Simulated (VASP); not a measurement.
The system is InBS2.

```
In B S
1.0
     3.36658    0.00000    0.00000
    -1.68329    2.91554    0.00000
     0.00000    0.00000   13.26921
In B S
2 2 4
Direct
  0.66667 0.33333 0.25000
  0.33333 0.66667 0.75000
  0.00000 0.00000 0.00000
  0.00000 0.00000 0.50000
  0.33333 0.66667 0.14180
  0.66667 0.33333 0.64180
  0.33333 0.66667 0.35820
  0.66667 0.33333 0.85820
```

The cell was built from a structure type or drawn by symmetry, and may not be a known phase.

| Item | Value |
| --- | --- |
| Program | VASP 6.6.1 |
| Task | relaxation of cell and atoms |
| Functional | PBE |
| Potentials or basis | VASP PAW PBE potentials, release 64 (In_d, B, S) |
| Cutoff | 600 eV |
| k mesh | 6 × 6 × 2 |
| Occupations | gaussian, width 0.1 eV |
| Spin | no spin polarisation |

At the start: pressure 25.2 GPa; volume 16.28 Å³/atom.

Problem. How do energy, volume and symmetry change on relaxing?

Solution. Over 18 steps the energy falls by 895.2 meV/atom and the volume is 16.76 Å³/atom (+2.9 %); space group P6_3/mmc (No. 194, to 0.1 Å) before and after.

The path:
| step | energy change (eV) | largest force (eV/Å) | pressure (GPa) | volume (Å³) |
| --- | --- | --- | --- | --- |
| 1 | 0.0000 | 4.6632 | 25.18 | 130.24 |
| 2 | -2.0854 | 0.3488 | -9.59 | 184.59 |
| 3 | -3.0038 | 0.7124 | -2.85 | 160.09 |
| 4 | -3.0045 | 0.7574 | -2.56 | 159.46 |
| 5 | -3.4673 | 1.0487 | -2.48 | 155.30 |
| 6 | -3.9495 | 1.5386 | -1.42 | 146.76 |
| 7 | -3.9664 | 1.6977 | -0.64 | 143.11 |
| 8 | -4.2232 | 1.4559 | -0.99 | 140.47 |
| 9 | -4.5056 | 0.3952 | 0.54 | 132.65 |
| 10 | -4.8754 | 0.2388 | -0.37 | 132.45 |
| 11 | -5.7786 | 0.1593 | -1.63 | 131.11 |
| 12 | -6.9007 | 0.2229 | 3.76 | 125.35 |
| 13 | -6.7533 | 0.8995 | 9.43 | 121.81 |
| 14 | -7.1473 | 0.0042 | 1.54 | 131.19 |
| 15 | -7.1550 | 0.1360 | 0.65 | 132.51 |
| 16 | -7.1554 | 0.1751 | 0.39 | 132.91 |
| 17 | -7.1601 | 0.0896 | 0.22 | 133.47 |
| 18 | -7.1617 | 0.0002 | 0.05 | 134.07 |

Final structure:
```yaml
crystal:
  lattice:
    - [3.12940, 0.00000, 0.00000]
    - [-1.56470, 2.71014, 0.00000]
    - [0.00000, 0.00000, 15.80775]
  atoms:
    - { symbol: In, position: [0.66667, 0.33333, 0.25000] }
    - { symbol: In, position: [0.33333, 0.66667, 0.75000] }
    - { symbol: B, position: [0.00000, 0.00000, 0.00000] }
    - { symbol: B, position: [0.00000, 0.00000, 0.50000] }
    - { symbol: S, position: [0.33333, 0.66667, 0.07495] }
    - { symbol: S, position: [0.66667, 0.33333, 0.57495] }
    - { symbol: S, position: [0.33333, 0.66667, 0.42505] }
    - { symbol: S, position: [0.66667, 0.33333, 0.92505] }
```

Caveat: a cell axis changed by over 15 % at a fixed basis, so the end point is rough.

The PBE cell relaxation behind this (8 atoms in its input) took 18 min (wall time) on one MPI rank of Intel Xeon Platinum 8488C (Sapphire Rapids). Command: `mpirun -np 1 vasp_std > vasp.out`. The host was shared, so the time is rough.
